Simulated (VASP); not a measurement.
Runs of VASP 6.6.1 on Li. The structure is that of space group Fm-3m (No. 225), or close to it. The cells are those of the table. This isn't the form of Li at room conditions, which is bcc.

```csv
cell,gap on the mesh (eV),pressure (GPa)
"a = 3.184, b = 3.184, c = 3.161 Å, angles 60.2, 60.2, 59.5°, 1 atom",none,-1.0
"a = 3.161, b = 3.161, c = 3.208 Å, angles 59.5, 59.5, 61.0°, 1 atom",none,-1.0
"a = 3.184, b = 3.184, c = 3.208 Å, angles 59.8, 59.8, 60.5°, 1 atom",none,-1.1
"a = 3.138, b = 3.138, c = 3.161 Å, angles 59.8, 59.8, 60.5°, 1 atom",none,(a)
```

Alike in all rows: task single point; level r2SCAN; potentials or basis VASP PAW PBE potentials, release 64 (Li_sv); no spin polarisation; k mesh 18 × 18 × 18; cutoff (eV) 830; smearing gaussian 0.15 eV.

**Question.** Fill in the values left out.

**Answer.** (a) -0.7.

Caveats: the PAW data sets were made with another functional, which shifts forces and pressure a little.

A gap of «none» marks levels without a gap at the run's occupations.

Cost: 4 timed runs behind this (r2SCAN single point) took 13 to 14 min of wall time each, on one MPI rank of virtual AMD Turin. Launch command: `mpirun -np 1 vasp_std > vasp.out`. The hosts were shared with other jobs.
